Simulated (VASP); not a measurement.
Wanted: the native input for a VASP 6.6.1 run.

```
Task                   : single point
Functional             : BLYP
Potentials or basis    : VASP PAW PBE potentials, release 64 (Cr_pv)
Cutoff                 : 520 eV
k mesh                 : 25 × 25 × 25
Occupations            : fermi-dirac, width 0.1 eV
Spin                   : no spin polarisation
Dipole correction      : no
Further INCAR settings : ALGO = Normal; EDIFF = 1e-07; NBANDS = 12
```

The structure of Cr lies in POSCAR:

```
Cr
1.0
   -1.4770691377      1.4770691377      1.4770691377
    1.4770691377     -1.4770691377      1.4770691377
    1.4770691377      1.4770691377     -1.4770691377
Cr
1
Direct
    0.0000000000      0.0000000000      0.0000000000
```

This cell differs from its parent crystal: volume scaled by 1.08.

The input as run:

INCAR

```
PREC     = Accurate       # precision mode
ENCUT    = 520            # plane-wave cutoff, eV
EDIFF    = 1E-7           # SCF threshold, eV
ISMEAR   = -1             # smearing method
SIGMA    = 0.1            # smearing width, eV
LREAL    = False          # projectors in reciprocal space
LASPH    = True           # aspherical terms in the spheres
NELM     = 60             # most SCF steps
ALGO     = Normal         # electronic algorithm
ISIF     = 2              # what is computed and relaxed
LWAVE    = False          # write WAVECAR
LCHARG   = False          # write CHGCAR
GGA      = B5             # functional
ALDAX    = 1.0          
AGGAX    = 1.0          
AGGAC    = 1.0          
ALDAC    = 0.0          
NBANDS   = 12             # bands
```

KPOINTS

```
Automatic mesh
0
Gamma
  25 25 25
```

Potentials or basis: VASP PAW PBE potentials, release 64 (Cr_pv).

The run is started by

```console
$ cat potpaw_PBE.64/Cr_pv/POTCAR > POTCAR
$ mpirun -np 1 vasp_std > vasp.out
```

It gave:

```
Pressure               : -15.3 GPa
Band gap on the k mesh : zero (band 6 reaches 11.95 eV, above the bottom of band 7 at 9.12 eV)
```

Caveat: the PAW data sets were made with another functional, which shifts forces and pressure a little; the run has no spin polarisation.

Run time: 26 s on 1 thread of Intel(R) Xeon(R) 6975P-C (Granite Rapids), with other jobs on the host, peak memory 0.18 GiB.
